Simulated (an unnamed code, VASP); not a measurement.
**Two plane-wave programs on C**

```
CELL_PARAMETERS angstrom
0.00000 7.13565 7.13565
7.13565 0.00000 7.13565
7.13565 7.13565 0.00000
ATOMIC_POSITIONS crystal
C 0.19522 0.29324 0.80478
C 0.29324 0.19522 0.70676
C 0.70676 0.80478 0.29324
C 0.80478 0.70676 0.19522
C 0.80478 0.19522 0.29324
C 0.70676 0.29324 0.19522
C 0.29324 0.70676 0.80478
C 0.19522 0.80478 0.70676
C 0.29324 0.80478 0.19522
C 0.19522 0.70676 0.29324
C 0.80478 0.29324 0.70676
C 0.70676 0.19522 0.80478
C 0.19492 0.23004 0.96965
C 0.23004 0.19492 0.60540
C 0.60540 0.96965 0.23004
C 0.96965 0.60540 0.19492
C 0.96965 0.19492 0.23004
C 0.60540 0.23004 0.19492
C 0.23004 0.60540 0.96965
C 0.19492 0.96965 0.60540
C 0.23004 0.96965 0.19492
C 0.19492 0.60540 0.23004
C 0.96965 0.23004 0.60540
C 0.60540 0.19492 0.96965
C 0.80508 0.76996 0.03035
C 0.76996 0.80508 0.39460
C 0.39460 0.03035 0.76996
C 0.03035 0.39460 0.80508
C 0.03035 0.80508 0.76996
C 0.39460 0.76996 0.80508
C 0.76996 0.39460 0.03035
C 0.80508 0.03035 0.39460
C 0.76996 0.03035 0.80508
C 0.80508 0.39460 0.76996
C 0.03035 0.76996 0.39460
C 0.39460 0.80508 0.03035
C 0.03028 0.29261 0.07151
C 0.29261 0.03028 0.60560
C 0.60560 0.07151 0.29261
C 0.07151 0.60560 0.03028
C 0.07151 0.03028 0.29261
C 0.60560 0.29261 0.03028
C 0.29261 0.60560 0.07151
C 0.03028 0.07151 0.60560
C 0.29261 0.07151 0.03028
C 0.03028 0.60560 0.29261
C 0.07151 0.29261 0.60560
C 0.60560 0.03028 0.07151
C 0.96972 0.70739 0.92849
C 0.70739 0.96972 0.39440
C 0.39440 0.92849 0.70739
C 0.92849 0.39440 0.96972
C 0.92849 0.96972 0.70739
C 0.39440 0.70739 0.96972
C 0.70739 0.39440 0.92849
C 0.96972 0.92849 0.39440
C 0.70739 0.92849 0.96972
C 0.96972 0.39440 0.70739
C 0.92849 0.70739 0.39440
C 0.39440 0.96972 0.92849
```

Alike in both runs: task relaxation of cell and atoms; functional PBE; dispersion D3(BJ); k mesh 4 × 4 × 4; occupations gaussian, width 0.02 eV; no spin polarisation.

|  | VASP | unnamed code |
| --- | --- | --- |
| version | VASP 6.6.1 | unnamed code |
| potentials or method | VASP PAW PBE potentials, release 64 (C) | scalar-relativistic, plane waves, PAW |
| plane-wave cutoff (eV) | 600 | 420 |
| valence electrons in the cell | 240 | 240 |

```tsv
	VASP	unnamed code	unnamed code less VASP
gap on the k mesh at the Fermi level, each at its own relaxed structure (eV)	1.04	1.12	+0.086
relaxed volume (Å³/atom)	11.60	12.02	+0.412
relaxed length of the cell vector where the two differ most in proportion (Å)	9.949	10.065	+0.1164
```

The unnamed code's warnings: xc potential rough in thin density.

Time and hardware:

- unnamed code: 44 s of wall time on 8 threads of an Intel Xeon 6975P-C (Granite Rapids), started by `dft run input.yaml --threads 8 --pin off --max-ram 22528MiB --backend cpu --events-out ev --progress --plain --runs-dir out`.

Each run was timed once on a shared host, so it is rough. The unnamed code's time covers its whole relaxation, of 5 steps. The unnamed code was a development build.
